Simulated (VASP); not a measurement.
# Sr2ReIrO6 (I4/m) in VASP: single point with PBE

Aim: the single point of Sr2ReIrO6 with PBE.

Program: VASP 6.6.1. These are calculated values, not measurements. Logs are shortened: lines on timing, memory, paths and dates and some standing lists are left out, and cuts for length are marked.

**1. The cell of the first run**

It takes space group I4/m (No. 87, tetragonal). Conventional cell: a = 5.667 Å, b = 5.667 Å, c = 8.091 Å, α = 90.00°, β = 90.00°, γ = 90.00°. Re (site symmetry 4/m) has 6 O at 1.96 to 1.99 Å within 2.6 Å. Within 2.8 Å of Ir (site symmetry 4/m) lie 6 O at 2.09 to 2.12 Å. Within 2.6 Å of O (site symmetry m) lie 1 Re at 1.99 Å and 1 Ir at 2.12 Å and 2 Sr at 2.54 Å. Within 2.6 Å of O (site symmetry 4) lie 1 Re at 1.96 Å and 1 Ir at 2.09 Å. Sr (site symmetry -4) has 12 O at 2.54 to 3.19 Å and 4 Re at 3.48 Å and 4 Ir at 3.48 Å within 3.5 Å.

**2. Single point, PBE**

Contents of INCAR:

```
PREC = Accurate
ENCUT = 700
EDIFF = 1E-6
ISMEAR = -1
SIGMA = 0.1048
LREAL = False
LASPH = True
NELM = 120
ALGO = Normal
ISIF = 2
LWAVE = False
LCHARG = False
GGA = PE
NBANDS = 55
GGA_COMPAT = False
```

Contents of KPOINTS:

```
regular mesh
0
Gamma
  5 5 5
```

Contents of POSCAR:

```
Sr2ReIrO6
1.0
    0.0000000000      5.6667720000      0.0000000000
    5.6667720000      0.0000000000      0.0000000000
    2.8333860000      2.8333860000     -4.0457450000
Re Ir O Sr
1 1 6 2
Direct
    0.5000000000      0.5000000000      0.0000000000
    0.0000000000      0.0000000000      0.0000000000
    0.1997612389      0.3166030342      0.0000000000
    0.3166030342      0.8002387611      0.0000000000
    0.8002387611      0.6833969658      0.0000000000
    0.6833969658      0.1997612389      0.0000000000
    0.2577210062      0.2577210062      0.4845579875
    0.7422789938      0.7422789938      0.5154420125
    0.7500000000      0.2500000000      0.5000000000
    0.2500000000      0.7500000000      0.5000000000
```

Potentials or basis: VASP PAW PBE potentials, release 64 (Re_sv_GW, Ir_sv_GW, O, Sr_sv).

Run with:

```sh
$ cat potpaw_PBE.64/Re_sv_GW/POTCAR potpaw_PBE.64/Ir_sv_GW/POTCAR potpaw_PBE.64/O/POTCAR potpaw_PBE.64/Sr_sv/POTCAR > POTCAR
$ mpirun -np 1 vasp_std > vasp.out
```

OUTCAR:

```text
PREC = Accurate
   ENCUT = 700
   EDIFF = 1E-6
   ISMEAR = -1
   LREAL = False
   LASPH = True
   NELM = 120
   ISIF = 2
   GGA = PE

 ion  position               nearest neighbor table
   1  0.500  0.500  0.000-   7 1.96   8 1.96   5 1.99   6 1.99   3 1.99   4 1.99  10 3.48   9 3.48
                            10 3.48   9 3.48   9 3.48  10 3.48   9 3.48  10 3.48
   2  0.000  0.000  0.000-   8 2.09   7 2.09   4 2.12   5 2.12   6 2.12   3 2.12   9 3.48  10 3.48
                             9 3.48  10 3.48   9 3.48  10 3.48  10 3.48   9 3.48
   3  0.200  0.317  0.000-   1 1.99   2 2.12   9 2.54  10 2.54   9 3.19  10 3.19
   4  0.317  0.800  0.000-   1 1.99   2 2.12  10 2.54   9 2.54  10 3.19   9 3.19
   5  0.800  0.683  0.000-   1 1.99   2 2.12   9 2.54  10 2.54   9 3.19  10 3.19
   6  0.683  0.200  0.000-   1 1.99   2 2.12  10 2.54   9 2.54  10 3.19   9 3.19
   7  0.258  0.258  0.485-   1 1.96   2 2.09  10 2.83   9 2.83   9 2.83  10 2.83
   8  0.742  0.742  0.515-   1 1.96   2 2.09  10 2.83   9 2.83  10 2.83   9 2.83
   9  0.750  0.250  0.500-   4 2.54   6 2.54   3 2.54   5 2.54   7 2.83   8 2.83   8 2.83   7 2.83
                             6 3.19   5 3.19   4 3.19   3 3.19   2 3.48   1 3.48   2 3.48   1 3.48
  10  0.250  0.750  0.500-   3 2.54   5 2.54   4 2.54   6 2.54   7 2.83   8 2.83   8 2.83   7 2.83
                             3 3.19   5 3.19   4 3.19   6 3.19   2 3.48   1 3.48   2 3.48   1 3.48

  LATTYP: Found a body centered tetragonal cell.
 ALAT       =     5.6667720000
 C/A-ratio  =     1.4278834582

  Lattice vectors:

 A1 = (  -2.8333860000,   2.8333860000,   4.0457450000)
 A2 = (   2.8333860000,  -2.8333860000,   4.0457450000)
 A3 = (   2.8333860000,   2.8333860000,  -4.0457450000)

Analysis of symmetry for initial positions (statically):
=====================================================================
 Subroutine PRICEL returns:
 Original cell was already a primitive cell.

 Routine SETGRP: Setting up the symmetry group for a
 body centered tetragonal supercell.

 Subroutine GETGRP returns: Found  8 space group operations
 (whereof  8 operations were pure point group operations)
 out of a pool of 16 trial point group operations.

The static configuration has the point symmetry C_4h.

Analysis of symmetry for dynamics (positions and initial velocities):
=====================================================================
 Subroutine PRICEL returns:
 Original cell was already a primitive cell.

 Routine SETGRP: Setting up the symmetry group for a
 body centered tetragonal supercell.

 Subroutine GETGRP returns: Found  8 space group operations
 (whereof  8 operations were pure point group operations)
 out of a pool of 16 trial point group operations.

The dynamic configuration has the point symmetry C_4h.

 Subroutine INISYM returns: Found  8 space group operations
 (whereof  8 operations are pure point group operations),
 and found     1 'primitive' translations

----------------------------------------------------------------------------------------

                                     Primitive cell

  volume of cell :     129.9182

  direct lattice vectors                    reciprocal lattice vectors
     0.000000000  5.666772000  0.000000000     0.000000000  0.176467308  0.123586632
     5.666772000  0.000000000  0.000000000     0.176467308  0.000000000  0.123586632
     2.833386000  2.833386000 -4.045745000     0.000000000  0.000000000 -0.247173265

  length of vectors
     5.666772000  5.666772000  5.694225589     0.215439937  0.215439937  0.247173265

  position of ions in fractional coordinates (direct lattice)
     0.500000000  0.500000000  0.000000000
     0.000000000  0.000000000  0.000000000
     0.199761239  0.316603034  0.000000000
     0.316603034  0.800238761  0.000000000
     0.800238761  0.683396966  0.000000000
     0.683396966  0.199761239  0.000000000
     0.257721006  0.257721006  0.484557987
     0.742278994  0.742278994  0.515442013
     0.750000000  0.250000000  0.500000000
     0.250000000  0.750000000  0.500000000

  ion indices of the primitive-cell ions
   primitive index   ion index
                 1           1
                 2           2
                 3           3
                 4           4
                 5           5
                 6           6
                 7           7
                 8           8
                 9           9
                10          10

----------------------------------------------------------------------------------------

 KPOINTS: regular mesh

Automatic generation of k-mesh.
 Grid dimensions read from file:
 generate k-points for:    5    5    5

 Generating k-lattice:

  Cartesian coordinates                     Fractional coordinates (reciprocal lattice)
     0.000000000  0.035293462  0.024717326     0.200000000  0.000000000  0.000000000
     0.035293462  0.000000000  0.024717326     0.000000000  0.200000000  0.000000000
     0.000000000  0.000000000 -0.049434653     0.000000000  0.000000000  0.200000000

  Length of vectors
     0.043087987  0.043087987  0.049434653

  Shift w.r.t. Gamma in fractional coordinates (k-lattice)
     0.000000000  0.000000000  0.000000000

 Subroutine IBZKPT returns following result:
 ===========================================

 Found     21 irreducible k-points:

 Following reciprocal coordinates:
            Coordinates               Weight
  0.000000  0.000000  0.000000      1.000000
  0.200000  0.000000  0.000000      8.000000
  0.400000  0.000000  0.000000      8.000000
  0.200000  0.200000  0.000000      8.000000
  0.400000  0.200000  0.000000      8.000000
 -0.200000 -0.400000 -0.000000      8.000000
[... 13 lines left out ...]
  0.000000  0.000000  0.400000      2.000000
 -0.200000  0.000000  0.400000      4.000000
   k-points           NKPTS =     21   k-points in BZ     NKDIM =     21   number of bands    NBANDS=     55
   number of dos      NEDOS =    301   number of ions     NIONS =     10
   total plane-waves  NPLWV = 125000
   dimension x,y,z NGX =    50 NGY =   50 NGZ =   50
   dimension x,y,z NGXF=   100 NGYF=  100 NGZF=  100
   ions per type =               1   1   6   2
   NGX,Y,Z   is equivalent  to a cutoff of  14.67, 14.67, 14.60 a.u.
   NGXF,Y,Z  is equivalent  to a cutoff of  29.34, 29.34, 29.20 a.u.
 SYSTEM =  unknown system
   PREC   = accura    normal or accurate (medium, high low for compatibility)
   ISTART =      0    job   : 0-new  1-cont  2-samecut
   ICHARG =      2    charge: 1-file 2-atom 10-const
   ISPIN  =      1    spin polarized calculation?
   LNONCOLLINEAR =      F non collinear calculations
   LSORBIT =      F    spin-orbit coupling
   LASPH  =      T    aspherical Exc in radial PAW
   ENCUT  =  700.0 eV  51.45 Ry    7.17 a.u.  12.22 12.22 12.28*2*pi/ulx,y,z
   NELM   =    120;   NELMIN=  2; NELMDL= -5     # of ELM steps
   EDIFF  = 0.1E-05   stopping-criterion for ELM
   LREAL  =      F    real-space projection
   EDIFFG = 0.1E-04   stopping-criterion for IOM
   NSW    =      0    number of steps for IOM
   IBRION =     -1    ionic relax: 0-MD 1-quasi-New 2-CG
   NFREE  =      0    steps in history (QN), initial steepest desc. (CG)
   ISIF   =      2    stress and relaxation
   ISYM   =      2    0-nonsym 1-usesym 2-fastsym
   POTIM  = 0.5000    time-step for ionic-motion
   TEBEG  =    0.0;   TEEND  =   0.0 temperature during run
   PSTRESS=    0.0 pullay stress
   NELECT =      88.0000    total number of electrons
   NUPDOWN=      -1.0000    fix difference up-down
   EMIN   =  10.00;   EMAX   =-10.00  energy-range for DOS
   EFERMI =   0.00;   METHOD = LEGACY
   ISMEAR =    -1;   SIGMA  =   0.10  broadening in eV -4-tet -1-fermi 0-gaus
   EFERMI_NEDOS =   21; number of points for ismear=-14 and -15
   IALGO  =     38    algorithm
   IMIX   =      4    mixing-type and parameters
     AMIX     =   0.40;   BMIX     =  1.00
     AMIX_MAG =   1.60;   BMIX_MAG =  1.00
  volume/ion in A,a.u.               =      12.99        87.67
  Fermi-wavevector in a.u.,A,eV,Ry     =   1.437736  2.716927 28.124385  2.067084
  Thomas-Fermi vector in A             =   2.556780
   LORBIT       =      0    0 simple, 1 ext, 2 COOP (PROOUT), +10 PAW based schemes
   GGA     = PE    functional components
   LHFCALC =     F    Hartree Fock is set to
   AEXX    =    0.0000 exact exchange contribution
   IVDW    =     0    specifies the selected vdW correction
   LEPSILON=     F    determine dielectric tensor
   LRPA    =     F    only Hartree local field effects (RPA)
 non-spin polarized calculation
  energy-cutoff  :      700.00
  volume of cell :      129.92
 maximum number of plane-waves:      5545
 NGX is ok and might be reduce to    50

 number of electron      87.9999998 magnetization

 Free energy of the ion-electron system (eV)
  ---------------------------------------------------
  ext. energy  EPLUGINS =         0.00000000
  ---------------------------------------------------
  free energy    TOTEN  =       -74.99849775 eV

  energy without entropy =      -74.76994236  energy(sigma->0) =      -74.88422005

 E-fermi :   6.4525     XC(G=0): -11.2666

 val. band max:        6.4426085588   @ k =   0.4000   0.2000  -0.2000
 cond. band min:       6.4625788303   @ k =  -0.2000   0.4000   0.0000
 fundamental gap:      0.0199702716
 Fermi energy:         6.4525003400

 k-point     1 :       0.0000    0.0000    0.0000
  band No.  band energies     occupation
      1     -86.8034      2.00000
      2     -75.9092      2.00000
      3     -43.7512      2.00000
      4     -43.5393      2.00000
      5     -43.5393      2.00000
      6     -37.9631      2.00000
[... 47 lines left out ...]
     54      10.9913      0.00000
[... 1159 lines left out ...]
     54      12.0323      0.00000
     55      12.6080      0.00000

------------------------ aborting loop because EDIFF is reached ----------------------------------------

  FORCE on cell =-STRESS in cart. coord.  units (eV):
  Direction    XX          YY          ZZ          XY          YZ          ZX
  --------------------------------------------------------------------------------------
  -------------------------------------------------------------------------------------
  Total       -2.1152131     -2.1152131     -4.7142777      0.0000015      0.0000000      0.0000000
  in kB      -26.0852336    -26.0852336    -58.1374200      0.0000180      0.0000000      0.0000000
  external PRESSURE =     -36.7692957 kB  Pullay stress =       0.0000000 kB

 VOLUME and BASIS-vectors are now :
 -----------------------------------------------------------------------------
  energy-cutoff  :      700.00
  volume of cell :      129.92
      direct lattice vectors                 reciprocal lattice vectors
     0.000000000  5.666772000  0.000000000     0.000000000  0.176467308  0.123586632
     5.666772000  0.000000000  0.000000000     0.176467308  0.000000000  0.123586632
     2.833386000  2.833386000 -4.045745000     0.000000000  0.000000000 -0.247173265

 POSITION                                       TOTAL-FORCE (eV/Angst)
 -----------------------------------------------------------------------------------
      2.83339      2.83339      0.00000        -0.000000      0.000000      0.000000
      0.00000      0.00000      0.00000        -0.000000      0.000000      0.000000
      1.79412      1.13200      0.00000        -0.034974     -0.002343      0.000000
      4.53477      1.79412      0.00000         0.002343     -0.034974     -0.000000
      3.87265      4.53477      0.00000         0.034974      0.002343      0.000000
      1.13200      3.87265      0.00000        -0.002343      0.034974      0.000000
      2.83339      2.83339     -1.96040        -0.000000      0.000000     -0.038134
      5.66677      5.66677     -2.08535        -0.000000      0.000000      0.038134
      2.83339      5.66677     -2.02287        -0.000000      0.000000     -0.000000
      5.66677      2.83339     -2.02287        -0.000000      0.000000      0.000000
 -----------------------------------------------------------------------------------
    total drift:                                0.000000     -0.000000     -0.000000

  FREE ENERGIE OF THE ION-ELECTRON SYSTEM (eV)
  ---------------------------------------------------
  free  energy   TOTEN  =       -74.9984977505 eV

  energy  without entropy=      -74.7699423572  energy(sigma->0) =      -74.88422005
```

It took 12 min on 1 thread of AMD EPYC 7R43 (Zen 3), shared host; peak memory 0.47 GiB.

Results:

```
Free energy            : -74.9985 eV
Pressure               : -3.7 GPa
Largest force          : 0.038 eV/Å
Band gap on the k mesh : zero (bands 44 and 45 overlap by 0.18 eV)
```

Forces on the atoms (eV/Å):
```
Re   0.000  0.000  0.000
Ir   0.000  0.000  0.000
O   -0.035 -0.002  0.000
O    0.002 -0.035  0.000
O    0.035  0.002  0.000
O   -0.002  0.035  0.000
O    0.000  0.000 -0.038
O    0.000  0.000  0.038
Sr   0.000  0.000  0.000
Sr   0.000  0.000  0.000
```

Levels at points of the mesh, in eV from the Fermi level:
```tsv
k point	band 42	band 43	band 44	band 45	band 46	band 47
(0.00, 0.00, 0.00)	-2.48	-2.48	-0.68	-0.02	0.68	0.68
```

Caveat: the cell stands under tension; spin-orbit coupling is left out, which moves the levels of the heavy elements.
